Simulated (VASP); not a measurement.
Wanted: the native input for a VASP 6.6.1 run.

| Property | Result |
| --- | --- |
| Task | single point |
| Functional | PBE |
| Potentials or basis | VASP PAW PBE potentials, release 64 (Al) |
| Cutoff | 400 eV |
| k mesh | 8 × 8 × 8 |
| Occupations | gaussian, width 0.1 eV |
| Spin | no spin polarisation |
| Dipole correction | no |
| Further INCAR settings | ALGO = Normal; EDIFF = 1e-06; NBANDS = 12 |

The structure of Al lies in POSCAR:

```
Al
1.0
    4.0027918700      0.0000000000      0.0000000000
    0.0000000000      4.0027918700      0.0000000000
    0.0000000000      0.0000000000      4.0027918700
Al
3
Direct
    0.5000000000      0.5000000000      0.0000000000
    0.0000000000      0.5000000000      0.5000000000
    0.5000000000      0.0000000000      0.5000000000
```

One way to write it, as run:

INCAR

```
SYSTEM = Al
PREC     = Accurate       ! precision mode
ENCUT    = 400            ! plane-wave cutoff, eV
EDIFF    = 1E-6           ! SCF threshold, eV
ISMEAR   = 0              ! smearing method
SIGMA    = 0.1            ! smearing width, eV
LREAL    = .False.        ! projectors in reciprocal space
LASPH    = .True.         ! aspherical terms in the spheres
NELM     = 120            ! most SCF steps
ALGO     = Normal         ! electronic algorithm
ISIF     = 2              ! what is computed and relaxed
LWAVE    = .False.        ! write WAVECAR
LCHARG   = .False.        ! write CHGCAR
GGA      = PE             ! functional
NBANDS   = 12             ! bands
GGA_COMPAT= .False.
```

KPOINTS

```
regular mesh
0
Gamma
  8 8 8
  0 0 0
```

Potentials or basis: VASP PAW PBE potentials, release 64 (Al).

Command:

```bash
$ cat potpaw_PBE.64/Al/POTCAR > POTCAR
$ mpirun -np 1 vasp_std > vasp.out
```

Results of the run:

```json
{"Pressure": "-3.9 GPa"}
```

Wall time 7.4 s on 1 thread of Intel(R) Xeon(R) Platinum 8559C (Emerald Rapids), on a shared host, peak memory 0.15 GiB.
